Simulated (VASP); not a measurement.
The system is GaBiSe3.

```xyz
5
Lattice="4.7736 0.0000 0.0000 0.0000 4.7736 0.0000 0.0000 0.0000 4.7736" Properties=species:S:1:pos:R:3 pbc="T T T"
Ga    0.0000    0.0000    0.0000
Bi    2.3868    2.3868    2.3868
Se    0.0000    0.0000    2.3868
Se    0.0000    2.3868    0.0000
Se    2.3868    0.0000    0.0000
```

The cell was generated, and may not be a known phase.

- Program: VASP 6.6.1
- Task: relaxation of cell and atoms
- Functional: PBE
- Potentials or basis: VASP PAW PBE potentials, release 64 (Ga_d, Bi_d, Se)
- Cutoff: 500 eV
- k mesh: 3 × 3 × 3
- Occupations: gaussian, width 0.15 eV
- Spin: no spin polarisation

At the start: pressure 11.6 GPa; volume 21.76 Å³/atom.

How do energy, volume and symmetry change on relaxing?

Over 3 steps the energy falls by 108.5 meV/atom and the volume is 25.19 Å³/atom (+15.8 %); space group Pm-3m (No. 221, to 0.1 Å) before and after.

Step by step:
```csv
step,energy change (eV),largest force (eV/Å),pressure (GPa),volume (Å³)
1,0.0000,0.0000,11.60,108.78
2,-0.4358,0.0000,-3.37,135.50
3,-0.5423,0.0000,0.04,125.94
```

Final structure:
```
CELL_PARAMETERS angstrom
5.01253 0.00000 0.00000
0.00000 5.01253 0.00000
0.00000 0.00000 5.01253
ATOMIC_POSITIONS crystal
Ga 0.00000 0.00000 0.00000
Bi 0.50000 0.50000 0.50000
Se 0.00000 0.00000 0.50000
Se 0.00000 0.50000 0.00000
Se 0.50000 0.00000 0.00000
```

Caveat: the k points lie up to 0.42 Å⁻¹ apart in the final cell, too coarse for converged energies and pressures of a metal; the volume moved by over 15 % at a fixed basis, so the end points are rough.

Run time: the PBE cell relaxation behind this (5 atoms in its input) took 46 s on one MPI rank of Intel Xeon (Emerald Rapids). The command was `mpirun -np 1 vasp_std > vasp.out`. The host was shared with other jobs, which can slow a run.
